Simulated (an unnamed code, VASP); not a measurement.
**Two plane-wave programs on SnSe**

```
Sn Se
1.0
     4.28609    0.00000    0.00000
     0.00000    4.28609    0.00000
     0.00000    0.00000   21.97970
Sn Se
4 4
Direct
  0.50000 0.00000 0.18570
  0.50000 0.00000 0.68570
  0.00000 0.50000 0.31430
  0.00000 0.50000 0.81430
  0.50000 0.00000 0.30754
  0.50000 0.00000 0.80754
  0.00000 0.50000 0.19246
  0.00000 0.50000 0.69246
```

Alike in both runs: task single point; functional r2SCAN; k mesh 6 × 6 × 2; occupations gaussian, width 0.05 eV; no spin polarisation.

|  | VASP | unnamed code |
| --- | --- | --- |
| version | VASP 6.6.1 | unnamed code |
| potentials or method | VASP PAW PBE potentials, release 64 (Sn_d, Se) | scalar-relativistic, plane waves, PAW |
| plane-wave cutoff (eV) | 520 | 500 |
| valence electrons in the cell | 80 | 120 |

The unnamed code gave:

| Property | Result |
| --- | --- |
| gap on the k mesh at the Fermi level (eV) | 1.77 |
| least direct gap on the mesh (eV) | 1.78 |
| rms of the force components (eV/Å) | 0.002 |

**Question.** Which values does VASP return?

**Answer.** gap on the k mesh at the Fermi level (eV): 1.76; least direct gap on the mesh (eV): 1.77; rms of the force components (eV/Å): 0.007.

VASP's potentials were made for PBE, not for r2SCAN. Atom by atom the forces differ by 0.008 eV/Å (rms over components). VASP's potentials hold 80 valence electrons a cell and the unnamed code's 120, so a difference there can come from the potentials and not from the codes.

Cost of the runs:

|  | VASP | unnamed code |
| --- | --- | --- |
| wall time | not given | 82 s |
| run on | 1 core | 2 threads |
| processor | AMD EPYC 9R45 (Zen 5) | Intel Xeon at 2.5 GHz (Skylake/Cascade Lake) |
| launch command | `mpirun -np 1 vasp_std > vasp.out` | `dft run input.yaml --threads 2 --pin off --max-ram 5120MiB --backend cpu --events-out ev --progress --plain --runs-dir out` |

Each time is that of a single run on a host shared with other jobs, which can slow it. A time includes anything else that the run computed. The unnamed code was a development build.
